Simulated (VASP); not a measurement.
Crystal: AlNi.

```xyz
2
Lattice="2.0619 -2.0491 -0.0700 2.0209 2.0080 0.0369 -0.0234 0.0759 2.8001" Properties=species:S:1:pos:R:3 pbc="T T T"
Al   -0.0791    0.1731   -0.0206
Ni    2.1088   -0.1556    1.4042
```

```yaml
Program: VASP 6.6.1
Task: relaxation of cell and atoms
Functional: PBEsol
Potentials_or_basis: VASP PAW PBE potentials, release 64 (Al, Ni)
Cutoff: 600 eV
k_mesh: 12 × 12 × 12
Occupations: gaussian, width 0.15 eV
Spin: no spin polarisation
```

At the start: pressure 13.8 GPa; volume 11.58 Å³/atom.

Where does the relaxation end?

Over 31 steps the energy falls by 299.6 meV/atom and the volume is 11.73 Å³/atom (+1.3 %); space group P1 (No. 1, to 0.1 Å) before, Pm-3m (No. 221, to 0.1 Å).

The path:
```tsv
step	energy change (eV)	largest force (eV/Å)	pressure (GPa)	volume (Å³)
1	0.0000	3.2422	13.76	23.17
2	-0.3660	0.5001	-15.29	26.59
3	-0.4375	0.8467	-8.94	25.34
4	-0.5705	0.5148	0.45	23.51
5	-0.5767	0.4026	3.35	23.07
6	-0.5979	0.1038	0.38	23.41
7	-0.5979	0.1009	0.41	23.40
8	-0.5989	0.0399	-0.04	23.49
9	-0.5990	0.0223	-0.54	23.52
10	-0.5989	0.0273	-0.41	23.51
11	-0.5991	0.0158	0.28	23.43
12	-0.5991	0.0136	0.30	23.45
13	-0.5991	0.0140	-0.14	23.46
14	-0.5991	0.0129	0.27	23.46
15	-0.5991	0.0134	0.01	23.46
16	-0.5991	0.0131	0.15	23.46
17	-0.5992	0.0091	-0.11	23.47
18	-0.5992	0.0110	0.12	23.48
19	-0.5992	0.0190	0.16	23.49
20	-0.5991	0.0101	-0.82	23.54
21	-0.5992	0.0162	-0.04	23.50
22	-0.5992	0.0144	-0.41	23.51
23	-0.5992	0.0152	-0.15	23.50
24	-0.5992	0.0023	-0.52	23.50
25	-0.5992	0.0094	-0.40	23.49
26	-0.5992	0.0125	-0.19	23.48
27	-0.5992	0.0125	0.10	23.47
28	-0.5992	0.0111	-0.14	23.48
29	-0.5992	0.0092	0.06	23.47
30	-0.5992	0.0064	0.13	23.47
31	-0.5992	0.0014	-0.10	23.47
```

Final structure:
```
Al Ni
1.0
     2.02367   -2.02494    0.00097
     2.02518    2.02420   -0.00121
     0.00017    0.00138    2.86261
Al Ni
1 1
Direct
  0.00006 0.99999 0.00004
  0.49994 0.50001 0.49996
```

Caveat: the PAW data sets were made with another functional, which shifts forces and pressure a little.

Cost: the PBEsol cell relaxation behind this (2 atoms in its input) took 13 min on one MPI rank of Intel Xeon 6975P-C (Granite Rapids). Command: `mpirun -np 1 vasp_std > vasp.out`. The host was shared with other jobs.
